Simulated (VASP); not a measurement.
A run of VASP 6.6.1 is set up as follows.

INCAR

```
SYSTEM = Au
PREC = Accurate
ENCUT = 400
EDIFF = 1E-6
ISMEAR = 1
SIGMA = 0.1
LREAL = .FALSE.
LASPH = .TRUE.
NELM = 120
ALGO = Normal
ISIF = 2
LWAVE = .FALSE.
LCHARG = .FALSE.
GGA = CA
NBANDS = 96
GGA_COMPAT = .FALSE.
```

KPOINTS

```
regular mesh
0
G
  3 3 3
  0 0 0
```

The input POSCAR:

```
Au
1.0
   -4.1583739400      4.1583739400      4.1583739400
    4.1583739400     -4.1583739400      4.1583739400
    4.1583739400      4.1583739400     -4.1583739400
Au
15
Direct
    0.0045224000      0.0076387000      0.0037653700
    0.0049417000      0.2541475400      0.7580479500
    0.0046324400      0.4999857100      0.4959880400
    0.0046773100      0.7460586500      0.2496998900
    0.2507224100      0.0000118700      0.7496864000
    0.2508018700      0.2539697200      0.4961386500
    0.2509492700      0.7464306500      0.0037543000
    0.4970271400     -0.0075812200      0.4960151700
    0.4968004900      0.2539479600      0.2497351200
    0.4972127500      0.5002115700      0.0038220300
    0.4969822400      0.7461811200      0.7423031500
    0.7508655000      0.0001157200      0.2501826100
    0.7583264200      0.2536587700      0.0036698000
    0.7508171300      0.4999153900      0.7498456200
    0.7432743300      0.7462843200      0.4962295800
```

Potentials or basis: VASP PAW LDA potentials, release 64 (Au).

Launch:

```bash
$ cat potpaw_LDA.64/Au/POTCAR > POTCAR
$ mpirun -np 1 vasp_std > vasp.out
```

(1) Predict the band gap on the k mesh.

(2) Estimate the pressure.

(3) Estimate the largest force.

Answers

(1) zero (an odd number of electrons rules out a gap without spin polarisation).

(2) -14.3 GPa.

(3) 0.097 eV/Å.

Caveat: spin-orbit coupling is left out, which moves the levels of the heavy elements.

The LDA single point behind this (15 atoms in its input) needed 6.6 min on one MPI rank of virtual AMD Turin. The host was shared, so the time is rough.
